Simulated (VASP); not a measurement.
# InAs (hb.eA) (Imm2) in VASP: notebook, part 2 of 2

VASP 6.6.1. Earlier steps stand in the parts before.

## Step 4: Single point, PBEsol

Contents of INCAR:

```
SYSTEM = InAs
ALGO     = Normal         ! electronic algorithm
EDIFF    = 1E-6           ! SCF threshold, eV
ENCUT    = 500            ! plane-wave cutoff, eV
GGA      = PS             ! functional
GGA_COMPAT= .FALSE.      
ISIF     = 2              ! what is computed and relaxed
ISMEAR   = 0              ! smearing method
LASPH    = .TRUE.         ! aspherical terms in the spheres
LCHARG   = .FALSE.        ! write CHGCAR
LREAL    = .FALSE.        ! projectors in reciprocal space
LWAVE    = .FALSE.        ! write WAVECAR
NBANDS   = 26             ! bands
NELM     = 120            ! most SCF steps
PREC     = Accurate       ! precision mode
SIGMA    = 0.01           ! smearing width, eV
```

Contents of KPOINTS:

```
k-points
0
G
  8 6 8
  0 0 0
```

Contents of POSCAR:

```
InAs
1.0
    4.1979969244      0.0000000000      0.0000000000
    0.0000000000      5.9368641375      0.0000000000
    0.0000000000      0.0000000000      4.3916636979
In As
2 2
Direct
    0.0000000000      0.0000000000      0.0000000000
    0.5000000000      0.5000000000      0.5000056000
    0.5000000000      0.2500000000      0.0000000000
    0.0000000000      0.7500000000      0.5000056000
```

Potentials or basis: VASP PAW PBE potentials, release 64 (In_d, As).

Launch:

```
$ cat potpaw_PBE.64/In_d/POTCAR potpaw_PBE.64/As/POTCAR > POTCAR
$ mpirun -np 1 vasp_std > vasp.out
```

OUTCAR:

```text
SYSTEM = InAs
   EDIFF = 1E-6
   ENCUT = 500
   GGA = PS
   ISIF = 2
   ISMEAR = 0
   LASPH = .TRUE.
   LREAL = .FALSE.
   NELM = 120
   PREC = Accurate

 ion  position               nearest neighbor table
   1  0.000  0.000  0.000-   3 2.57   3 2.57   4 2.65   4 2.65
   2  0.500  0.500  0.500-   4 2.57   4 2.57   3 2.65   3 2.65
   3  0.500  0.250  0.000-   1 2.57   1 2.57   2 2.65   2 2.65
   4  0.000  0.750  0.500-   2 2.57   2 2.57   1 2.65   1 2.65

  LATTYP: Found a simple orthorhombic cell.
 ALAT       =     4.1979969244
 B/A-ratio  =     1.0461331385
 C/A-ratio  =     1.4142135510

  Lattice vectors:

 A1 = (  -4.1979969244,   0.0000000000,   0.0000000000)
 A2 = (   0.0000000000,   0.0000000000,   4.3916636979)
 A3 = (   0.0000000000,   5.9368641375,   0.0000000000)

Analysis of symmetry for initial positions (statically):
=====================================================================
 Subroutine PRICEL returns:
 Original cell was already a primitive cell.

 Routine SETGRP: Setting up the symmetry group for a
 simple orthorhombic supercell.

 Subroutine GETGRP returns: Found  4 space group operations
 (whereof  2 operations were pure point group operations)
 out of a pool of  8 trial point group operations.

The static configuration has the point symmetry C_1h.
 The point group associated with its full space group is C_2v.

Analysis of symmetry for dynamics (positions and initial velocities):
=====================================================================
 Subroutine PRICEL returns:
 Original cell was already a primitive cell.

 Routine SETGRP: Setting up the symmetry group for a
 simple orthorhombic supercell.

 Subroutine GETGRP returns: Found  4 space group operations
 (whereof  2 operations were pure point group operations)
 out of a pool of  8 trial point group operations.

The dynamic configuration has the point symmetry C_1h.
 The point group associated with its full space group is C_2v.

[... 116 lines left out ...]
   EFERMI =   0.00;   METHOD = LEGACY
   ISMEAR =     0;   SIGMA  =   0.01  broadening in eV -4-tet -1-fermi 0-gaus
   EFERMI_NEDOS =   21; number of points for ismear=-14 and -15
   IALGO  =     38    algorithm
   IMIX   =      4    mixing-type and parameters
     AMIX     =   0.40;   BMIX     =  1.00
     AMIX_MAG =   1.60;   BMIX_MAG =  1.00
  volume/ion in A,a.u.               =      27.36       184.66
  Fermi-wavevector in a.u.,A,eV,Ry     =   1.130055  2.135494 17.374969  1.277024
  Thomas-Fermi vector in A             =   2.266750
   LORBIT       =      0    0 simple, 1 ext, 2 COOP (PROOUT), +10 PAW based schemes
   GGA     = PS    functional components
   LHFCALC =     F    Hartree Fock is set to
   AEXX    =    0.0000 exact exchange contribution
   IVDW    =     0    specifies the selected vdW correction
   LEPSILON=     F    determine dielectric tensor
   LRPA    =     F    only Hartree local field effects (RPA)
 non-spin polarized calculation
 Gauss-broadening in eV      SIGMA  =   0.01
  energy-cutoff  :      500.00
  volume of cell :      109.45
 maximum number of plane-waves:      2810
 NGX is ok and might be reduce to    32
   NGX = 15   NGY = 21   NGZ = 17

 number of electron      35.9999989 magnetization

 Free energy of the ion-electron system (eV)
  ---------------------------------------------------
  ext. energy  EPLUGINS =         0.00000000
  ---------------------------------------------------
  free energy    TOTEN  =       -16.91063349 eV

  energy without entropy =      -16.91063349  energy(sigma->0) =      -16.91063349

 E-fermi :   4.5270     XC(G=0):  -9.3285

 val. band max:        4.4977847916   @ k =   0.0000   0.0000   0.0000
 cond. band min:       4.5562073743   @ k =   0.0000   0.0000   0.0000
 fundamental gap:      0.0584225826
 Fermi energy:         4.5269958621

 k-point     1 :       0.0000    0.0000    0.0000
  band No.  band energies     occupation
      1     -10.0814      2.00000
      2      -9.8975      2.00000
      3      -9.8818      2.00000
      4      -9.8747      2.00000
      5      -9.8153      2.00000
      6      -9.7975      2.00000
[... 685 lines left out ...]
     25      10.3578      0.00000
     26      12.0264      0.00000

 [... further k-points ...]
[... 5 lines left out ...]
  --------------------------------------------------------------------------------------
  -------------------------------------------------------------------------------------
  Total        3.2308728      1.6897223     -0.7015499      0.0000000      0.0000000      0.0000000
  in kB       47.2935753     24.7341862    -10.2692995      0.0000000      0.0000000      0.0000000
  external PRESSURE =      20.5861540 kB  Pullay stress =       0.0000000 kB

 VOLUME and BASIS-vectors are now :
 -----------------------------------------------------------------------------
  energy-cutoff  :      500.00
  volume of cell :      109.45
      direct lattice vectors                 reciprocal lattice vectors
     4.197996924  0.000000000  0.000000000     0.238208845  0.000000000  0.000000000
     0.000000000  5.936864137  0.000000000     0.000000000  0.168439091  0.000000000
     0.000000000  0.000000000  4.391663698     0.000000000  0.000000000  0.227704139

 POSITION                                       TOTAL-FORCE (eV/Angst)
 -----------------------------------------------------------------------------------
      0.00000      0.00000      0.00000         0.000000     -0.391416      0.000152
      2.09900      2.96843      2.19586         0.000000     -0.391416     -0.000152
      2.09900      1.48422      0.00000         0.000000      0.391416      0.000183
      0.00000      4.45265      2.19586         0.000000      0.391416     -0.000183
 -----------------------------------------------------------------------------------
    total drift:                                0.000000      0.000764     -0.000000

  FREE ENERGIE OF THE ION-ELECTRON SYSTEM (eV)
  ---------------------------------------------------
  free  energy   TOTEN  =       -16.9106334923 eV

  energy  without entropy=      -16.9106334865  energy(sigma->0) =      -16.91063349
```

OSZICAR:

```text
N       E                     dE             d eps       ncg     rms          rms(c)
DAV:   1     0.295172231787E+03    0.29517E+03   -0.15991E+04  5202   0.149E+03
DAV:   2     0.122965884077E+02   -0.28288E+03   -0.27427E+03  5292   0.367E+02
DAV:   3    -0.163378605443E+02   -0.28634E+02   -0.28276E+02  6624   0.131E+02
DAV:   4    -0.174642271584E+02   -0.11264E+01   -0.11238E+01  6112   0.270E+01
DAV:   5    -0.175199160231E+02   -0.55689E-01   -0.55682E-01  8194   0.552E+00    0.651E+00
DAV:   6    -0.169737045144E+02    0.54621E+00   -0.86028E-01  7216   0.142E+01    0.352E+00
DAV:   7    -0.169149623619E+02    0.58742E-01   -0.41277E-01  8054   0.458E+00    0.891E-01
DAV:   8    -0.169104113010E+02    0.45511E-02   -0.45710E-02  7858   0.254E+00    0.404E-01
DAV:   9    -0.169103669770E+02    0.44324E-04   -0.30807E-03  7790   0.653E-01    0.183E-01
DAV:  10    -0.169105815229E+02   -0.21455E-03   -0.56259E-04  7856   0.255E-01    0.106E-01
DAV:  11    -0.169106382671E+02   -0.56744E-04   -0.28379E-04  5828   0.210E-01    0.809E-02
DAV:  12    -0.169106336364E+02    0.46307E-05   -0.24638E-05  5474   0.495E-02    0.145E-02
DAV:  13    -0.169106334923E+02    0.14416E-06   -0.80911E-06  6292   0.179E-02
   1 F= -.16910633E+02 E0= -.16910633E+02  d E =-.578484E-08
```

Run time: 3.4 min. Hardware: 1 thread of Intel Xeon 6975P-C, shared host; peak memory 0.37 GiB.

What came out:

```yaml
Free_energy: -16.9106 eV
Pressure: 2.1 GPa
Largest_force: 0.391 eV/Å
Band_gap_on_the_k_mesh: 0.06 eV
```

Forces on the atoms (eV/Å):
```
In   0.000 -0.391  0.000
In   0.000 -0.391  0.000
As   0.000  0.391  0.000
As   0.000  0.391  0.000
```

Levels at points of the mesh, in eV from the valence-band top:
| k point | band 14 | band 15 | band 16 | band 17 | band 18 | band 19 | band 20 | band 21 | band 22 | band 23 |
| --- | --- | --- | --- | --- | --- | --- | --- | --- | --- | --- |
| (0.00, 0.00, 0.00) | -2.67 | -2.29 | -0.30 | -0.11 | 0.00 | 0.06 | 1.24 | 1.93 | 3.58 | 3.84 |
| (0.50, 0.00, 0.00) | -5.12 | -2.83 | -2.83 | -1.25 | -1.25 | 2.26 | 2.26 | 4.83 | 4.83 | 5.21 |
| (0.00, 0.50, 0.00) | -3.71 | -1.70 | -1.70 | -1.39 | -1.39 | 2.03 | 2.03 | 2.79 | 2.79 | 6.11 |
| (0.50, 0.50, 0.00) | -5.92 | -1.18 | -1.18 | -1.06 | -1.06 | 0.72 | 0.72 | 4.31 | 4.31 | 4.78 |
| (0.00, 0.00, 0.50) | -4.97 | -2.89 | -2.89 | -1.08 | -1.08 | 2.68 | 2.68 | 4.92 | 4.92 | 5.45 |
| (0.50, 0.00, 0.50) | -5.99 | -2.36 | -2.36 | -2.35 | -2.35 | 1.44 | 1.44 | 2.02 | 2.02 | 8.65 |
| (0.00, 0.50, 0.50) | -5.86 | -1.02 | -1.02 | -0.87 | -0.87 | 1.01 | 1.01 | 4.60 | 4.60 | 4.77 |
| (0.50, 0.50, 0.50) | -5.84 | -3.04 | -3.04 | -2.98 | -2.98 | 4.29 | 4.29 | 4.31 | 4.31 | 5.11 |

Caveat: the PAW data sets were made with another functional, which shifts forces and pressure a little; spin-orbit coupling is left out, which moves the levels of the heavy elements.

## Step 5: The runs side by side

```tsv
cell	k mesh	smearing	gap on the mesh (eV)	pressure (GPa)	largest force (eV/Å)
a = 4.198, b = 5.937, c = 4.392 Å, 4 atoms	4 × 4 × 4	gaussian 0.1 eV	0.05	2.3	0.40
a = 4.198, b = 5.937, c = 4.390 Å, 4 atoms	8 × 6 × 8	gaussian 0.01 eV	0.05	1.9	-
a = 4.198, b = 5.937, c = 4.392 Å, 4 atoms	8 × 6 × 8	gaussian 0.01 eV	0.06	2.1	0.39
```

Alike in all rows: task single point; level PBEsol; potentials or basis VASP PAW PBE potentials, release 64 (In_d, As); no spin polarisation; cutoff (eV) 500.

On the cell as given the gap runs from 0.05 eV (PBEsol) to 0.06 eV (PBEsol); the meshes differ, which moves gaps too.

Caveats: the PAW data sets were made with another functional, which shifts forces and pressure a little; spin-orbit coupling is left out, which moves the levels of the heavy elements.

Total energies depend on the potentials used, so only differences within one code and one set of settings carry meaning.
